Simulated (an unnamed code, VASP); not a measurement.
BN: VASP beside the unnamed code

Contents of POSCAR:

```
BN
1.0
    0.0000000000      1.8150000000      1.8150000000
    1.8150000000      0.0000000000      1.8150000000
    1.8150000000      1.8150000000      0.0000000000
B N
1 1
Direct
    0.0000000000      0.0000000000      0.0000000000
    0.2500000000      0.2500000000      0.2500000000
```

INCAR.step1

```
ALGO = Normal ; EDIFF = 1E-5
ENCUT = 520 ; GGA = PE
ISIF = 2 ; ISMEAR = -1
LASPH = T ; LCHARG = F
LREAL = F ; LWAVE = T
NBANDS = 11 ; NELM = 80
PREC = Accurate ; SIGMA = 0.02
```

INCAR.step2

```
ALGO = Normal ; EDIFF = 1E-6
ENCUT = 520 ; GGA = PE
HFSCREEN = 0.2079 ; ISIF = 2
ISMEAR = -1 ; ISTART = 1
LASPH = T ; LCHARG = F
LHFCALC = T ; LREAL = F
LWAVE = F ; NBANDS = 11
NELM = 80 ; PREC = Accurate
PRECFOCK = Normal ; SIGMA = 0.02
```

Contents of KPOINTS:

```
k-points
0
Gamma
  8 8 8
```

Input for the unnamed code:

```yaml
crystal:
  lattice:
    - [0, 1.815, 1.815]
    - [1.815, 0, 1.815]
    - [1.815, 1.815, 0]
  atoms:
    - { symbol: B, position: [0, 0, 0] }
    - { symbol: "N", position: [0.25, 0.25, 0.25] }
kpoints:
  mp_grid: { grid: [8, 8, 8] }
hamiltonian:
  xc: hse06
  pseudopotentials: { kind: paw }
scf:
  occupations: { method: fermi_dirac, width: 0.02 }
  convergence: { dr2_threshold: "1e-9 eV" }
  exx: { energy_threshold: "2e-8 eV" }
output:
  forces: true
  stress: true
  eigenvalues: true
```

Alike in both runs: task single point; functional HSE06; k mesh 8 × 8 × 8; occupations fermi-dirac, width 0.02 eV; no spin polarisation.

|  | VASP | unnamed code |
| --- | --- | --- |
| version | VASP 6.6.1 | unnamed-code development build |
| potentials or method | VASP PAW PBE potentials, release 64 (B, N), cutoff 520 eV | plane waves, PAW datasets (generated soft set 1) |
| valence electrons in the cell | 8 | 8 |

```tsv
	VASP	unnamed code	unnamed code less VASP
gap on the k mesh at the Fermi level (eV)	5.76	5.77	+0.009
```

With one functional, cell and mesh, what is left measures potentials, basis and numerics. The unnamed code's warnings: stress scf threshold loose.

Command: `mpirun -np 1 vasp_std > vasp.out`.
